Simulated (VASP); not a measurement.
# SrCl2 (Fm-3m) in VASP: a series of runs, part 2 of 2

VASP 6.6.1. Earlier steps stand in the parts before.

### Step 3. Single point, PBE (strain +2.7%)

The input, INCAR:

```
SYSTEM = SrCl2
PREC = Accurate ; ENCUT = 520
EDIFF = 1E-6 ; ISMEAR = -1
SIGMA = 0.02 ; LREAL = .FALSE.
LASPH = .TRUE. ; NELM = 100
ALGO = Normal ; ISIF = 2
LWAVE = .FALSE. ; LCHARG = .TRUE.
GGA = PE ; LELF = .TRUE.
LVHAR = .TRUE. ; NBANDS = 19
```

The input, KPOINTS:

```
regular mesh
0
G
  6 6 6
  0 0 0
```

The input, POSCAR:

```
SrCl2
1.0
    0.0000000000      3.5931368120      3.5931368120
    3.5931368120      0.0000000000      3.5931368120
    3.5931368120      3.5931368120      0.0000000000
Sr Cl
1 2
Direct
    0.0000000000      0.0000000000      0.0000000000
    0.2500000000      0.2500000000      0.2500000000
    0.7500000000      0.7500000000      0.7500000000
```

Potentials or basis: VASP PAW PBE potentials, release 64 (Sr_sv, Cl).

Launch:

```sh
> cat potpaw_PBE.64/Sr_sv/POTCAR potpaw_PBE.64/Cl/POTCAR > POTCAR
> mpirun -np 1 vasp_std > vasp.out
```

OUTCAR:

```text
SYSTEM = SrCl2
   PREC = Accurate
   ENCUT = 520
   EDIFF = 1E-6
   ISMEAR = -1
   LREAL = .FALSE.
   LASPH = .TRUE.
   NELM = 100
   ISIF = 2
   GGA = PE

 ion  position               nearest neighbor table
   1  0.000  0.000  0.000-   3 3.11   3 3.11   3 3.11   2 3.11   3 3.11   2 3.11   2 3.11   2 3.11

   2  0.250  0.250  0.250-   1 3.11   1 3.11   1 3.11   1 3.11
   3  0.750  0.750  0.750-   1 3.11   1 3.11   1 3.11   1 3.11

  LATTYP: Found a face centered cubic cell.
 ALAT       =     7.1862736240

  Lattice vectors:

 A1 = (   0.0000000000,   3.5931368120,   3.5931368120)
 A2 = (   3.5931368120,   0.0000000000,   3.5931368120)
 A3 = (   3.5931368120,   3.5931368120,   0.0000000000)

Analysis of symmetry for initial positions (statically):
=====================================================================
 Subroutine PRICEL returns:
 Original cell was already a primitive cell.

 Routine SETGRP: Setting up the symmetry group for a
 face centered cubic supercell.

 Subroutine GETGRP returns: Found 48 space group operations
 (whereof 48 operations were pure point group operations)
 out of a pool of 48 trial point group operations.

The static configuration has the point symmetry O_h .

Analysis of symmetry for dynamics (positions and initial velocities):
=====================================================================
 Subroutine PRICEL returns:
 Original cell was already a primitive cell.

 Routine SETGRP: Setting up the symmetry group for a
 face centered cubic supercell.

 Subroutine GETGRP returns: Found 48 space group operations
 (whereof 48 operations were pure point group operations)
 out of a pool of 48 trial point group operations.

The dynamic configuration has the point symmetry O_h .

 Subroutine INISYM returns: Found 48 space group operations
 (whereof 48 operations are pure point group operations),
 and found     1 'primitive' translations

----------------------------------------------------------------------------------------

                                     Primitive cell

  volume of cell :      92.7793

  direct lattice vectors                    reciprocal lattice vectors
     0.000000000  3.593136812  3.593136812    -0.139154178  0.139154178  0.139154178
     3.593136812  0.000000000  3.593136812     0.139154178 -0.139154178  0.139154178
     3.593136812  3.593136812  0.000000000     0.139154178  0.139154178 -0.139154178

  length of vectors
     5.081462811  5.081462811  5.081462811     0.241022107  0.241022107  0.241022107

  position of ions in fractional coordinates (direct lattice)
     0.000000000  0.000000000  0.000000000
     0.250000000  0.250000000  0.250000000
     0.750000000  0.750000000  0.750000000

  ion indices of the primitive-cell ions
   primitive index   ion index
                 1           1
                 2           2
                 3           3

----------------------------------------------------------------------------------------

 KPOINTS: regular mesh

Automatic generation of k-mesh.
 Grid dimensions read from file:
 generate k-points for:    6    6    6

 Generating k-lattice:

  Cartesian coordinates                     Fractional coordinates (reciprocal lattice)
    -0.023192363  0.023192363  0.023192363     0.166666667  0.000000000  0.000000000
     0.023192363 -0.023192363  0.023192363     0.000000000  0.166666667  0.000000000
     0.023192363  0.023192363 -0.023192363     0.000000000  0.000000000  0.166666667

  Length of vectors
     0.040170351  0.040170351  0.040170351

  Shift w.r.t. Gamma in fractional coordinates (k-lattice)
     0.000000000  0.000000000  0.000000000

 Subroutine IBZKPT returns following result:
 ===========================================

 Found     16 irreducible k-points:

 Following reciprocal coordinates:
            Coordinates               Weight
  0.000000  0.000000  0.000000      1.000000
  0.166667  0.000000  0.000000      8.000000
  0.333333  0.000000  0.000000      8.000000
  0.500000  0.000000  0.000000      4.000000
  0.166667  0.166667  0.000000      6.000000
  0.333333  0.166667  0.000000     24.000000
[... 8 lines left out ...]
 -0.333333  0.333333  0.166667     24.000000
 -0.333333  0.500000  0.166667     12.000000
   k-points           NKPTS =     16   k-points in BZ     NKDIM =     16   number of bands    NBANDS=     19
   number of dos      NEDOS =    301   number of ions     NIONS =      3
   total plane-waves  NPLWV =  64000
   dimension x,y,z NGX =    40 NGY =   40 NGZ =   40
   dimension x,y,z NGXF=    80 NGYF=   80 NGZF=   80
   ions per type =               1   2
   NGX,Y,Z   is equivalent  to a cutoff of  13.09, 13.09, 13.09 a.u.
   NGXF,Y,Z  is equivalent  to a cutoff of  26.17, 26.17, 26.17 a.u.
 SYSTEM =  SrCl2
   PREC   = accura    normal or accurate (medium, high low for compatibility)
   ISTART =      0    job   : 0-new  1-cont  2-samecut
   ICHARG =      2    charge: 1-file 2-atom 10-const
   ISPIN  =      1    spin polarized calculation?
   LNONCOLLINEAR =      F non collinear calculations
   LSORBIT =      F    spin-orbit coupling
   LASPH  =      T    aspherical Exc in radial PAW
   ENCUT  =  520.0 eV  38.22 Ry    6.18 a.u.   9.45  9.45  9.45*2*pi/ulx,y,z
   NELM   =    100;   NELMIN=  2; NELMDL= -5     # of ELM steps
   EDIFF  = 0.1E-05   stopping-criterion for ELM
   LREAL  =      F    real-space projection
   EDIFFG = 0.1E-04   stopping-criterion for IOM
   NSW    =      0    number of steps for IOM
   IBRION =     -1    ionic relax: 0-MD 1-quasi-New 2-CG
   NFREE  =      0    steps in history (QN), initial steepest desc. (CG)
   ISIF   =      2    stress and relaxation
   ISYM   =      2    0-nonsym 1-usesym 2-fastsym
   POTIM  = 0.5000    time-step for ionic-motion
   TEBEG  =    0.0;   TEEND  =   0.0 temperature during run
   PSTRESS=    0.0 pullay stress
   NELECT =      24.0000    total number of electrons
   NUPDOWN=      -1.0000    fix difference up-down
   EMIN   =  10.00;   EMAX   =-10.00  energy-range for DOS
   EFERMI =   0.00;   METHOD = LEGACY
   ISMEAR =    -1;   SIGMA  =   0.02  broadening in eV -4-tet -1-fermi 0-gaus
   EFERMI_NEDOS =   21; number of points for ismear=-14 and -15
   IALGO  =     38    algorithm
   IMIX   =      4    mixing-type and parameters
     AMIX     =   0.40;   BMIX     =  1.00
     AMIX_MAG =   1.60;   BMIX_MAG =  1.00
  volume/ion in A,a.u.               =      30.93       208.70
  Fermi-wavevector in a.u.,A,eV,Ry     =   1.043105  1.971183 14.804073  1.088069
  Thomas-Fermi vector in A             =   2.177800
   LORBIT       =      0    0 simple, 1 ext, 2 COOP (PROOUT), +10 PAW based schemes
   GGA     = PE    functional components
   LHFCALC =     F    Hartree Fock is set to
   AEXX    =    0.0000 exact exchange contribution
   IVDW    =     0    specifies the selected vdW correction
   LEPSILON=     F    determine dielectric tensor
   LRPA    =     F    only Hartree local field effects (RPA)
 non-spin polarized calculation
  energy-cutoff  :      520.00
  volume of cell :       92.78
 maximum number of plane-waves:      2529
 NGX is ok and might be reduce to    40

 number of electron      23.9999999 magnetization

 Free energy of the ion-electron system (eV)
  ---------------------------------------------------
  ext. energy  EPLUGINS =         0.00000000
  ---------------------------------------------------
  free energy    TOTEN  =       -12.76249358 eV

  energy without entropy =      -12.76249358  energy(sigma->0) =      -12.76249358

 E-fermi :   0.0549     XC(G=0):  -7.9076

 val. band max:       -0.3976500870   @ k =   0.5000   0.5000   0.0000
 cond. band min:       4.6034306990   @ k =   0.0000   0.0000   0.0000
 fundamental gap:      5.0010807861
 Fermi energy:         0.0549144985

 k-point     1 :       0.0000    0.0000    0.0000
  band No.  band energies     occupation
      1     -33.5929      2.00000
      2     -15.5490      2.00000
      3     -15.5490      2.00000
      4     -15.5490      2.00000
      5     -13.4454      2.00000
      6     -12.7623      2.00000
[... 11 lines left out ...]
     18       8.4276      0.00000
     19       8.4807      0.00000
[... 309 lines left out ...]
 k-point    16 :      -0.3333    0.5000    0.1667
  band No.  band energies     occupation
      1     -33.5905      2.00000
      2     -15.7009      2.00000
      3     -15.6144      2.00000
      4     -15.5696      2.00000
      5     -12.9814      2.00000
      6     -12.9470      2.00000
[... 11 lines left out ...]
     18       8.5277      0.00000
     19       9.1184      0.00000

------------------------ aborting loop because EDIFF is reached ----------------------------------------

  FORCE on cell =-STRESS in cart. coord.  units (eV):
  Direction    XX          YY          ZZ          XY          YZ          ZX
  --------------------------------------------------------------------------------------
  -------------------------------------------------------------------------------------
  Total       -1.0102217     -1.0102217     -1.0102217      0.0000000      0.0000000      0.0000000
  in kB      -17.4452027    -17.4452027    -17.4452027      0.0000000      0.0000000      0.0000000
  external PRESSURE =     -17.4452027 kB  Pullay stress =       0.0000000 kB

 VOLUME and BASIS-vectors are now :
 -----------------------------------------------------------------------------
  energy-cutoff  :      520.00
  volume of cell :       92.78
      direct lattice vectors                 reciprocal lattice vectors
     0.000000000  3.593136812  3.593136812    -0.139154178  0.139154178  0.139154178
     3.593136812  0.000000000  3.593136812     0.139154178 -0.139154178  0.139154178
     3.593136812  3.593136812  0.000000000     0.139154178  0.139154178 -0.139154178

 POSITION                                       TOTAL-FORCE (eV/Angst)
 -----------------------------------------------------------------------------------
      0.00000      0.00000      0.00000        -0.000000     -0.000000     -0.000000
      1.79657      1.79657      1.79657         0.000000     -0.000000      0.000000
      5.38971      5.38971      5.38971        -0.000000      0.000000     -0.000000
 -----------------------------------------------------------------------------------
    total drift:                               -0.000000     -0.000000      0.000000

  FREE ENERGIE OF THE ION-ELECTRON SYSTEM (eV)
  ---------------------------------------------------
  free  energy   TOTEN  =       -12.7624935788 eV

  energy  without entropy=      -12.7624935788  energy(sigma->0) =      -12.76249358
```

OSZICAR:

```text
N       E                     dE             d eps       ncg     rms          rms(c)
DAV:   1     0.137792368450E+03    0.13779E+03   -0.11147E+04   608   0.111E+03
DAV:   2    -0.342408138931E+01   -0.14122E+03   -0.13599E+03   793   0.217E+02
DAV:   3    -0.127396178250E+02   -0.93155E+01   -0.92834E+01   754   0.549E+01
DAV:   4    -0.130762351746E+02   -0.33662E+00   -0.33609E+00  1015   0.920E+00
DAV:   5    -0.130811404458E+02   -0.49053E-02   -0.49034E-02   805   0.987E-01    0.106E+01
DAV:   6    -0.127440034531E+02    0.33714E+00   -0.69531E-01   701   0.448E+00    0.692E+00
DAV:   7    -0.127488376454E+02   -0.48342E-02   -0.34270E-01   824   0.344E+00    0.230E+00
DAV:   8    -0.127600367196E+02   -0.11199E-01   -0.50767E-02   685   0.127E+00    0.377E-01
DAV:   9    -0.127609845304E+02   -0.94781E-03   -0.23019E-03   783   0.266E-01    0.136E-01
DAV:  10    -0.127624093203E+02   -0.14248E-02   -0.10945E-03   652   0.191E-01    0.340E-02
DAV:  11    -0.127624717640E+02   -0.62444E-04   -0.39959E-05   793   0.360E-02    0.392E-02
DAV:  12    -0.127624908286E+02   -0.19065E-04   -0.16380E-05   655   0.208E-02    0.373E-03
DAV:  13    -0.127624936719E+02   -0.28433E-05   -0.30756E-06   724   0.929E-03    0.451E-03
DAV:  14    -0.127624935788E+02    0.93082E-07   -0.39521E-07   540   0.407E-03
   1 F= -.12762494E+02 E0= -.12762494E+02  d E =-.241420E-11
```

Wall time 34 s (1 thread of AMD EPYC 7R13, shared host); peak memory 0.24 GiB.

What came out:

```yaml
Free_energy: -12.7625 eV
Pressure: -1.7 GPa
Band_gap_on_the_k_mesh: 5.00 eV (least direct gap 5.30 eV)
```

Levels at points of the mesh, in eV from the valence-band top:
| k point | band 8 | band 9 | band 10 | band 11 | band 12 | band 13 | band 14 | band 15 | band 16 | band 17 |
| --- | --- | --- | --- | --- | --- | --- | --- | --- | --- | --- |
| (0.00, 0.00, 0.00) | -1.84 | -1.84 | -0.30 | -0.30 | -0.30 | 5.00 | 6.10 | 6.10 | 8.79 | 8.79 |
| (0.50, 0.00, 0.00) | -1.34 | -1.34 | -1.16 | -0.93 | -0.93 | 6.61 | 6.61 | 7.18 | 7.72 | 8.17 |
| (0.50, 0.50, 0.00) | -1.68 | -1.68 | -0.34 | -0.34 | 0.00 | 5.52 | 6.79 | 7.36 | 7.72 | 7.72 |

Caveat: the cell differs from its parent crystal (strain +2.7%).

### Step 4. Single point, r2SCAN

The input, POSCAR:

```
SrCl2
1.0
    0.0000000000      3.4976509413      3.4976509413
    3.4976509413      0.0000000000      3.4976509413
    3.4976509413      3.4976509413      0.0000000000
Sr Cl
1 2
Direct
    0.0000000000      0.0000000000      0.0000000000
    0.2500000000      0.2500000000      0.2500000000
    0.7500000000      0.7500000000      0.7500000000
```

The input, INCAR.step1:

```
ALGO = Normal ; EDIFF = 1E-4
ENCUT = 520 ; GGA = PE
ISMEAR = 0 ; LASPH = T
LCHARG = F ; LREAL = F
LWAVE = T ; NBANDS = 19
NELM = 60 ; PREC = Accurate
SIGMA = 0.01
```

The input, INCAR.step2:

```
ALGO = Normal ; EDIFF = 1E-6
ENCUT = 520 ; ISIF = 2
ISMEAR = 0 ; ISTART = 1
LASPH = T ; LCHARG = F
LMIXTAU = T ; LREAL = F
LWAVE = F ; METAGGA = R2SCAN
NBANDS = 19 ; NELM = 60
PREC = Accurate ; SIGMA = 0.01
```

The input, KPOINTS:

```
k-points
0
Gamma
  6 6 6
```

Potentials or basis: VASP PAW PBE potentials, release 64 (Sr_sv, Cl).

Launch:

```sh
> cat potpaw_PBE.64/Sr_sv/POTCAR potpaw_PBE.64/Cl/POTCAR > POTCAR
> cp INCAR.step1 INCAR
> mpirun -np 1 vasp_std > vasp.out
> cp INCAR.step2 INCAR
> mpirun -np 1 vasp_std > vasp.out
```

OUTCAR:

```text
EDIFF = 1E-6
   ENCUT = 520
   ISIF = 2
   ISMEAR = 0
   ISTART = 1
   LASPH = T
   LREAL = F
   METAGGA = R2SCAN
   NELM = 60
   PREC = Accurate

 ion  position               nearest neighbor table
   1  0.000  0.000  0.000-   3 3.03   3 3.03   3 3.03   2 3.03   3 3.03   2 3.03   2 3.03   2 3.03

   2  0.250  0.250  0.250-   1 3.03   1 3.03   1 3.03   1 3.03
   3  0.750  0.750  0.750-   1 3.03   1 3.03   1 3.03   1 3.03

  LATTYP: Found a face centered cubic cell.
[... 536 lines left out ...]

  FORCE on cell =-STRESS in cart. coord.  units (eV):
  Direction    XX          YY          ZZ          XY          YZ          ZX
  --------------------------------------------------------------------------------------
  -------------------------------------------------------------------------------------
  Total        0.0121301      0.0121301      0.0121301      0.0000000      0.0000000      0.0000000
  in kB        0.2270996      0.2270996      0.2270996      0.0000000      0.0000000      0.0000000
  external PRESSURE =       0.2270996 kB  Pullay stress =       0.0000000 kB

 VOLUME and BASIS-vectors are now :
 -----------------------------------------------------------------------------
  energy-cutoff  :      520.00
  volume of cell :       85.58
      direct lattice vectors                 reciprocal lattice vectors
     0.000000000  3.497650941  3.497650941    -0.142953087  0.142953087  0.142953087
     3.497650941  0.000000000  3.497650941     0.142953087 -0.142953087  0.142953087
     3.497650941  3.497650941  0.000000000     0.142953087  0.142953087 -0.142953087

 POSITION                                       TOTAL-FORCE (eV/Angst)
 -----------------------------------------------------------------------------------
      0.00000      0.00000      0.00000        -0.000000     -0.000000     -0.000000
      1.74883      1.74883      1.74883         0.000000      0.000000      0.000000
      5.24648      5.24648      5.24648        -0.000000     -0.000000     -0.000000
 -----------------------------------------------------------------------------------
    total drift:                               -0.000000     -0.000000      0.000000

  FREE ENERGIE OF THE ION-ELECTRON SYSTEM (eV)
  ---------------------------------------------------
  free  energy   TOTEN  =       -35.6970312717 eV

  energy  without entropy=      -35.6970312717  energy(sigma->0) =      -35.69703127
```

Run time: 1.7 min. Hardware: 1 thread of AMD EPYC 7R13, shared host; peak memory 0.26 GiB.

What came out:

```yaml
Free_energy: -35.6970 eV
Pressure: 0.0 GPa
Band_gap_on_the_k_mesh: 5.94 eV (least direct gap 5.99 eV)
```

Caveat: the PAW data sets were made with another functional, which shifts forces and pressure a little.

### Step 5. The runs side by side

```csv
level,cell,smearing,gap on the mesh (eV),pressure (GPa)
PBE,"a = 4.946 Å, angles 60.0°, 3 atoms",fermi-dirac 0.02 eV,5.31,0.8
PBE,"a = 5.081 Å, angles 60.0°, 3 atoms",fermi-dirac 0.02 eV,5.00,-1.7
r2SCAN,"a = 4.946 Å, angles 60.0°, 3 atoms",gaussian 0.01 eV,5.94,0.0
```

Alike in all rows: task single point; potentials or basis VASP PAW PBE potentials, release 64 (Sr_sv, Cl); no spin polarisation; k mesh 6 × 6 × 6; cutoff (eV) 520.

Caveats: the PAW data sets were made with another functional, which shifts forces and pressure a little (at least some runs).

Absolute energies hang on the potentials; compare differences alone.
